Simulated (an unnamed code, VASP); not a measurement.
ZnS in VASP and in the unnamed code

```xyz
8
Lattice="6.1269 0.0000 0.0000 0.0000 6.1269 0.0000 0.0000 0.0000 3.6772" Properties=species:S:1:pos:R:3 pbc="T T T"
Zn    4.1694    4.1694    0.0000
Zn    1.1059    5.0210    1.8386
Zn    5.0210    1.1059    1.8386
Zn    1.9576    1.9576    0.0000
S     5.0210    5.0210    1.8386
S     1.1059    1.1059    1.8386
S     4.1694    1.9576    0.0000
S     1.9576    4.1694    0.0000
```

Alike in both runs: task relaxation of cell and atoms; functional PBE; k mesh 4 × 4 × 6; occupations gaussian, width 0.1 eV; no spin polarisation.

|  | VASP | unnamed code |
| --- | --- | --- |
| version | VASP 6.6.1 | unnamed code |
| potentials or method | VASP PAW PBE potentials, release 64 (Zn, S), cutoff 600 eV | scalar-relativistic, plane waves, PAW |
| valence electrons in the cell | 72 | 72 |

|  | VASP | unnamed code | unnamed code less VASP |
| --- | --- | --- | --- |
| gap on the k mesh at the Fermi level, each at its own relaxed structure (eV) | 2.15 | 2.17 | +0.011 |
| relaxed volume (Å³/atom) | 21.31 | 21.24 | -0.071 |
| relaxed cell length with the largest relative difference (Å) | 3.849 | 3.863 | +0.0139 |

Noted on VASP's run: the volume moved by over 15 %.

Cost of the runs:

- unnamed code: 74 s of wall time on 1 thread of an Arm Neoverse V1, started by `dft run input.yaml --threads 1 --pin off --max-ram 2560MiB --backend cpu --events-out ev --progress --plain --runs-dir out`.

Each time is that of a single run on a host shared with other jobs, which can slow it. The unnamed code's time covers its whole relaxation, of 5 steps. The unnamed code was a development build. These times show the scale of the cost.
